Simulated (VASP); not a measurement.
# InSe (P-6m2) in VASP: a series of runs, part 2 of 2

VASP 6.6.1.

### Step 4. Single point, PBEsol

This run uses another cell than the first one, of 29.36 Å³/atom.

File INCAR:

```
ALGO = Normal ; EDIFF = 1E-6
ENCUT = 500 ; GGA = PS
GGA_COMPAT = False ; ISIF = 2
ISMEAR = 0 ; LASPH = True
LCHARG = True ; LELF = True
LREAL = False ; LVHAR = True
LWAVE = False ; NBANDS = 48
NELM = 120 ; PREC = Accurate
SIGMA = 0.02
```

File KPOINTS:

```
k-points
0
Gamma
  12 12 2
```

File POSCAR:

```
InSe
1.0
    4.0080347053      0.0000000000      0.0000000000
   -2.0040173527      3.4710598740      0.0000000000
    0.0000000000      0.0000000000     16.8848652069
In Se
4 4
Direct
    0.0000000000      0.0000000000      0.5822208509
    0.0000000000      0.0000000000      0.4177791491
    0.3333333333      0.6666666667      0.9177858178
    0.3333333333      0.6666666667      0.0822141822
    0.6666666667      0.3333333333      0.8421091595
    0.6666666667      0.3333333333      0.1578908405
    0.3333333333      0.6666666667      0.6578866813
    0.3333333333      0.6666666667      0.3421133187
```

Potentials or basis: VASP PAW PBE potentials, release 64 (In_d, Se).

Started as:

```console
$ cat potpaw_PBE.64/In_d/POTCAR potpaw_PBE.64/Se/POTCAR > POTCAR
$ mpirun -np 1 vasp_std > vasp.out
```

OUTCAR:

```text
EDIFF = 1E-6
   ENCUT = 500
   GGA = PS
   ISIF = 2
   ISMEAR = 0
   LASPH = True
   LREAL = False
   NELM = 120
   PREC = Accurate

 ion  position               nearest neighbor table
   1  0.000  0.000  0.582-   7 2.64   7 2.64   7 2.64   2 2.78
   2  0.000  0.000  0.418-   8 2.64   8 2.64   8 2.64   1 2.78
   3  0.333  0.667  0.918-   5 2.64   5 2.64   5 2.64   4 2.78
   4  0.333  0.667  0.082-   6 2.64   6 2.64   6 2.64   3 2.78
   5  0.667  0.333  0.842-   3 2.64   3 2.64   3 2.64
   6  0.667  0.333  0.158-   4 2.64   4 2.64   4 2.64
   7  0.333  0.667  0.658-   1 2.64   1 2.64   1 2.64
   8  0.333  0.667  0.342-   2 2.64   2 2.64   2 2.64

  LATTYP: Found a hexagonal cell.
 ALAT       =     4.0080347053
 C/A-ratio  =     4.2127542420

  Lattice vectors:

 A1 = (   4.0080347053,   0.0000000000,   0.0000000000)
 A2 = (  -2.0040173527,   3.4710598740,   0.0000000000)
 A3 = (   0.0000000000,   0.0000000000,  16.8848652069)

Analysis of symmetry for initial positions (statically):
[... 191 lines left out ...]
 Fermi energy:         4.0241678190

 k-point     1 :       0.0000    0.0000    0.0000
  band No.  band energies     occupation
      1     -10.8313      2.00000
      2     -10.8259      2.00000
      3     -10.6329      2.00000
      4     -10.6329      2.00000
      5     -10.6273      2.00000
      6     -10.6273      2.00000
[... 1213 lines left out ...]
     47       8.4738      0.00000
     48       8.4771      0.00000

 [... further k-points ...]

------------------------ aborting loop because EDIFF is reached ----------------------------------------

  FORCE on cell =-STRESS in cart. coord.  units (eV):
  Direction    XX          YY          ZZ          XY          YZ          ZX
  --------------------------------------------------------------------------------------
  -------------------------------------------------------------------------------------
  Total        0.0922406      0.0922406      0.0581063     -0.0000000      0.0000000      0.0000000
  in kB        0.6291314      0.6291314      0.3963172     -0.0000000      0.0000000      0.0000000
  external PRESSURE =       0.5515267 kB  Pullay stress =       0.0000000 kB

 VOLUME and BASIS-vectors are now :
 -----------------------------------------------------------------------------
  energy-cutoff  :      500.00
  volume of cell :      234.90
      direct lattice vectors                 reciprocal lattice vectors
     4.008034705  0.000000000  0.000000000     0.249498838  0.144048221  0.000000000
    -2.004017353  3.471059874  0.000000000     0.000000000  0.288096442  0.000000000
     0.000000000  0.000000000 16.884865207     0.000000000  0.000000000  0.059224636

 POSITION                                       TOTAL-FORCE (eV/Angst)
 -----------------------------------------------------------------------------------
      0.00000      0.00000      9.83072        -0.000000      0.000000     -0.018356
      0.00000      0.00000      7.05414        -0.000000      0.000000      0.018356
     -0.00000      2.31404     15.49669         0.000000      0.000000      0.018377
     -0.00000      2.31404      1.38818         0.000000     -0.000000     -0.018377
      2.00402      1.15702     14.21890         0.000000     -0.000000     -0.020254
      2.00402      1.15702      2.66597         0.000000     -0.000000      0.020254
     -0.00000      2.31404     11.10833        -0.000000     -0.000000      0.020215
     -0.00000      2.31404      5.77654        -0.000000     -0.000000     -0.020215
 -----------------------------------------------------------------------------------
    total drift:                                0.000000     -0.000000     -0.000000

  FREE ENERGIE OF THE ION-ELECTRON SYSTEM (eV)
  ---------------------------------------------------
  free  energy   TOTEN  =       -31.1965749996 eV

  energy  without entropy=      -31.1965749996  energy(sigma->0) =      -31.19657500
```

OSZICAR:

```text
N       E                     dE             d eps       ncg     rms          rms(c)
DAV:   1     0.770724985489E+03    0.77072E+03   -0.33146E+04  3648   0.171E+03
DAV:   2     0.846187563508E+02   -0.68611E+03   -0.66502E+03  3656   0.458E+02
DAV:   3    -0.247397971988E+02   -0.10936E+03   -0.10633E+03  4400   0.192E+02
DAV:   4    -0.318567191906E+02   -0.71169E+01   -0.70609E+01  4408   0.484E+01
DAV:   5    -0.321146710838E+02   -0.25795E+00   -0.25783E+00  4392   0.947E+00    0.101E+01
DAV:   6    -0.312582486973E+02    0.85642E+00   -0.13208E+00  4784   0.166E+01    0.567E+00
DAV:   7    -0.312046330123E+02    0.53616E-01   -0.89274E-01  5336   0.588E+00    0.135E+00
DAV:   8    -0.311960858644E+02    0.85471E-02   -0.10146E-01  5264   0.321E+00    0.998E-01
DAV:   9    -0.311966542907E+02   -0.56843E-03   -0.16303E-02  4160   0.511E-01    0.424E-01
DAV:  10    -0.311964096196E+02    0.24467E-03   -0.18723E-03  5800   0.445E-01    0.211E-01
DAV:  11    -0.311965816374E+02   -0.17202E-03   -0.80391E-04  4680   0.178E-01    0.563E-02
DAV:  12    -0.311965676626E+02    0.13975E-04   -0.87992E-05  5208   0.869E-02    0.349E-02
DAV:  13    -0.311965748972E+02   -0.72346E-05   -0.16540E-05  4264   0.199E-02    0.132E-02
DAV:  14    -0.311965749996E+02   -0.10238E-06   -0.29354E-06  3376   0.202E-02
   1 F= -.31196575E+02 E0= -.31196575E+02  d E =-.413356E-19
```

Wall time 10 min (1 thread of Oxide Virtual Turin-like, shared host); peak memory 0.49 GiB.

What came out:

- Free energy: -31.1966 eV
- Pressure: 0.1 GPa
- Largest force: 0.020 eV/Å
- Band gap on the k mesh: 0.37 eV

Forces on the atoms (eV/Å):
```
In   0.000  0.000 -0.018
In   0.000  0.000  0.018
In   0.000  0.000  0.018
In   0.000  0.000 -0.018
Se   0.000  0.000 -0.020
Se   0.000  0.000  0.020
Se   0.000  0.000  0.020
Se   0.000  0.000 -0.020
```

Levels at points of the mesh, in eV from the valence-band top:
```csv
k point,band 36,band 37,band 38,band 39,band 40,band 41
"(0.00, 0.00, 0.00)",-1.11,-1.11,0.00,0.37,1.63,2.01
"(0.50, 0.00, 0.00)",-2.02,-1.83,-1.59,1.29,1.34,1.72
"(0.00, 0.00, 0.50)",-1.13,-0.92,-0.89,1.14,1.19,2.06
"(0.50, 0.00, 0.50)",-2.09,-1.70,-1.56,1.15,1.26,1.71
```

Caveat: the PAW data sets were made with another functional, which shifts forces and pressure a little; spin-orbit coupling is left out, which moves the levels of the heavy elements; this functional lacks dispersion, which binds layers or chains, so the pressure and a relaxed spacing across them are unreliable.

### Step 5. Overview

| cell | k mesh | smearing | gap on the mesh (eV) | pressure (GPa) | largest force (eV/Å) |
| --- | --- | --- | --- | --- | --- |
| a = 4.047, b = 4.047, c = 18.052 Å, angles 90.0, 90.0, 120.0°, 8 atoms, atomic positions A | 6 × 6 × 1 | gaussian 0.1 eV | 0.63 | -0.7 | 0.09 |
| a = 4.008, b = 4.008, c = 16.885 Å, angles 90.0, 90.0, 120.0°, 8 atoms, atomic positions B | 9 × 9 × 2 | gaussian 0.02 eV | 0.37 | 0.1 | 0.02 |
| a = 4.008, b = 4.008, c = 16.885 Å, angles 90.0, 90.0, 120.0°, 8 atoms, atomic positions B | 12 × 12 × 2 | gaussian 0.02 eV | 0.37 | 0.1 | 0.02 |

Alike in all rows: task single point; level PBEsol; potentials or basis VASP PAW PBE potentials, release 64 (In_d, Se); no spin polarisation; cutoff (eV) 500.

Caveats: the PAW data sets were made with another functional, which shifts forces and pressure a little; spin-orbit coupling is left out, which moves the levels of the heavy elements; this functional lacks dispersion, which binds layers or chains, so the pressure and a relaxed spacing across them are unreliable.

Absolute energies hang on the potentials; compare differences alone.
